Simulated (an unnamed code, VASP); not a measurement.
**Two plane-wave programs on FeGe**

```
CELL_PARAMETERS angstrom
4.60356 0.00000 0.00000
0.00000 4.60356 0.00000
0.00000 0.00000 4.60356
ATOMIC_POSITIONS crystal
Fe 0.13437 0.13437 0.13437
Fe 0.36563 0.86563 0.63437
Fe 0.63437 0.36563 0.86563
Fe 0.86563 0.63437 0.36563
Ge 0.83863 0.83863 0.83863
Ge 0.66137 0.16137 0.33863
Ge 0.33863 0.66137 0.16137
Ge 0.16137 0.33863 0.66137
```

Alike in both runs: functional PBE; k mesh 10 × 10 × 10; occupations gaussian, width 0.03 eV; no spin polarisation.

The unnamed code relaxed the structure, and its values are those at the end. VASP's run is a single point on that final structure, the one shown.

|  | VASP | unnamed code |
| --- | --- | --- |
| version | VASP 6.6.1 | unnamed code |
| potentials or method | VASP PAW PBE potentials, release 64 (Fe, Ge_d) | scalar-relativistic, plane waves, PAW |
| plane-wave cutoff (eV) | 520 | 500 |
| valence electrons in the cell | 88 | 120 |

```csv
,VASP,unnamed code,unnamed code less VASP
gap on the k mesh at the Fermi level (eV),0.11,0.12,+0.005
least direct gap on the mesh (eV),0.13,0.14,+0.005
pressure (GPa),4.9,4.5,-0.31
rms of the force components (eV/Å),0.012,0.001,-0.0109
```

VASP's potentials hold 88 valence electrons a cell and the unnamed code's 120, so a difference there can come from the potentials and not from the codes. The unnamed code's warnings: stress scf threshold loose.

How long it took:

|  | unnamed code | VASP |
| --- | --- | --- |
| wall time | 87 s | not given |
| run on | 4 threads | 1 core |
| processor | Arm Neoverse V1 | Intel Xeon 6975P-C (Granite Rapids) |
| launch command | `dft run input.yaml --threads 4 --pin off --max-ram 10240MiB --backend cpu --events-out ev --progress --plain --runs-dir out` | `mpirun -np 1 vasp_std > vasp.out` |

Each time is that of a single run on a shared host, so it is rough. The unnamed code's time covers its whole relaxation, of 4 steps. The unnamed code was a development build.
